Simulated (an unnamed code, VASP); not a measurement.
## Ni: VASP beside the unnamed code

```
CELL_PARAMETERS angstrom
0.00000 1.71246 1.71246
1.71246 0.00000 1.71246
1.71246 1.71246 0.00000
ATOMIC_POSITIONS crystal
Ni 0.00000 0.00000 0.00000
```

Alike in both runs: task single point; functional LDA; k mesh 3 × 3 × 3; occupations fermi-dirac, width 0.05 eV; collinear spin.

|  | VASP | unnamed code |
| --- | --- | --- |
| version | VASP 6.6.1 | unnamed code |
| potentials or method | VASP PAW LDA potentials, release 64 (Ni), cutoff 520 eV | plane waves (420 eV) with PAW, scalar-relativistic |
| valence electrons in the cell | 10 | 18 |

VASP gave:

* pressure (GPa): 9.8
* net moment per atom (μB): 1.11
* size of the moment on the site where the two differ most (μB): 1.10

Estimate the unnamed code's values.

pressure (GPa): 10.0; net moment per atom (μB): 1.11; size of the moment on the site where the two differ most (μB): 1.14.

LDA's correlation is that of Perdew and Zunger in VASP and of Perdew and Wang (1992) in the unnamed code. Site moments also hang on the region over which each program counts them. VASP's potentials hold 10 valence electrons a cell and the unnamed code's 18, so a difference there can come from the potentials and not from the codes.

The k mesh is coarse, so the values compare programs but aren't converged.

How long it took:

|  | VASP | unnamed code |
| --- | --- | --- |
| wall time | not given | 0.3 s |
| run on | 1 core | 2 threads |
| processor | Intel Xeon Platinum 8488C (Sapphire Rapids) | Arm Neoverse V2 |
| launch command | `mpirun -np 1 vasp_std > vasp.out` | `dft run input.yaml --threads 2 --pin off --max-ram 5120MiB --backend cpu --events-out ev --progress --plain --runs-dir out` |

Each run was timed once on a shared host, so it is rough. A time includes anything else that the run computed. The unnamed code was a development build. These times show the scale of the cost.
